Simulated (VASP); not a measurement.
Write the native input for VASP 6.6.1 that does the following.

| Property | Result |
| --- | --- |
| Task | single point |
| Functional | PBE |
| Potentials or basis | VASP PAW PBE potentials, release 64 (P, As) |
| Cutoff | 520 eV |
| k mesh | 12 × 12 × 1 |
| Occupations | gaussian, width 0.02 eV |
| Spin | no spin polarisation |
| Dipole correction | yes |
| k mesh for the DOS | 18 × 18 × 1 |
| Occupations for the DOS | tetrahedron |
| Further INCAR settings | ALGO = Normal; EDIFF = 1e-06 |

AsP, a sheet with vacuum:

```
CELL_PARAMETERS angstrom
3.45464 0.00000 0.00000
-1.72732 2.99181 0.00000
0.00000 0.00000 26.22726
ATOMIC_POSITIONS crystal
P 0.00000 0.00000 0.27988
As 0.33333 0.66667 0.33017
```

These files were run (other wordings do the same):

POSCAR

```
AsP
1.0
    3.4546395419      0.0000000000      0.0000000000
   -1.7273197709      2.9918056042      0.0000000000
    0.0000000000      0.0000000000     26.2272627200
P As
1 1
Direct
    0.0000000000      0.0000000000      0.2798849573
    0.3333333333      0.6666666667      0.3301672685
```

INCAR.step1

```
SYSTEM = AsP
PREC = Accurate
ENCUT = 520
EDIFF = 1E-6
ISMEAR = 0
SIGMA = 0.02
LREAL = .False.
LASPH = .True.
NELM = 60
ALGO = Normal
ISIF = 2
LWAVE = .False.
LCHARG = .True.
LDIPOL = .True.
IDIPOL = 3
DIPOL = 0.5 0.5 0.305
GGA = PE
NBANDS = 12
```

KPOINTS.step1

```
Automatic mesh
0
Gamma
  12 12 1
  0 0 0
```

INCAR.step2

```
SYSTEM = AsP
PREC = Accurate
ENCUT = 520
EDIFF = 1E-6
ISMEAR = -5
SIGMA = 0.02
LREAL = .False.
LASPH = .True.
NELM = 60
ALGO = Normal
ISIF = 2
LWAVE = .False.
LCHARG = .False.
LDIPOL = .True.
IDIPOL = 3
DIPOL = 0.5 0.5 0.305
GGA = PE
LORBIT = 11
NEDOS = 1001
ICHARG = 11
```

KPOINTS.step2

```
Automatic mesh
0
Gamma
  18 18 1
  0 0 0
```

Potentials or basis: VASP PAW PBE potentials, release 64 (P, As).

The run is started by

```sh
$ cat potpaw_PBE.64/P/POTCAR potpaw_PBE.64/As/POTCAR > POTCAR
$ cp INCAR.step1 INCAR
$ cp KPOINTS.step1 KPOINTS
$ mpirun -np 1 vasp_std > vasp.out
$ cp INCAR.step2 INCAR
$ cp KPOINTS.step2 KPOINTS
$ mpirun -np 1 vasp_std > vasp.out
```

It gave:

The valence electrons inside the program's atomic spheres are P 2.44; As 2.73.

Run time: 70 s on 1 thread of Intel(R) Xeon(R) 6975P-C (Granite Rapids), with other jobs on the host, peak memory 0.41 GiB.
